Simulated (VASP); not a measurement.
A run of VASP 6.6.1 is set up as follows.

The input INCAR:

```
PREC = Accurate
ENCUT = 400
EDIFF = 1E-6
ISMEAR = 0
SIGMA = 0.03
LREAL = F
LASPH = T
NELM = 120
ALGO = Normal
ISIF = 2
LWAVE = F
LCHARG = T
LDIPOL = T
IDIPOL = 3
DIPOL = 0.5 0.5 0.287
GGA = RE
IVDW = 12
LELF = T
LVHAR = T
LVACPOTAV = T
NBANDS = 18
GGA_COMPAT = F
NELMDL = -8
```

KPOINTS

```
Automatic mesh
0
Gamma
  12 12 1
```

Contents of POSCAR:

```
PtS2
1.0
    3.5244171618      0.0000000000      0.0000000000
   -1.7622085809      3.0522347956      0.0000000000
    0.0000000000      0.0000000000     28.7200000024
S Pt
2 1
Direct
    0.3333333333      0.6666666667      0.2428629208
    0.6666666667      0.3333333333      0.3302568563
    0.0000000000      0.0000000000      0.2865598886
```

Potentials or basis: VASP PAW PBE potentials, release 64 (S, Pt).

Run with:

```console
$ cat potpaw_PBE.64/S/POTCAR potpaw_PBE.64/Pt/POTCAR > POTCAR
$ mpirun -np 1 vasp_std > vasp.out
```

(1) What does it give for the largest force?

(2) What does it give for the band gap on the k mesh?

## Answers

(1) 0.047 eV/Å.

(2) 1.87 eV (least direct gap 2.03 eV).

Caveat: the PAW data sets were made with another functional, which shifts forces and pressure a little; spin-orbit coupling is left out, which moves the levels of the heavy elements.

The revPBE+D3(BJ) single point behind this (3 atoms in its input) needed 2.5 min of wall time on one MPI rank of Intel Xeon (Emerald Rapids). The host was shared with other jobs.
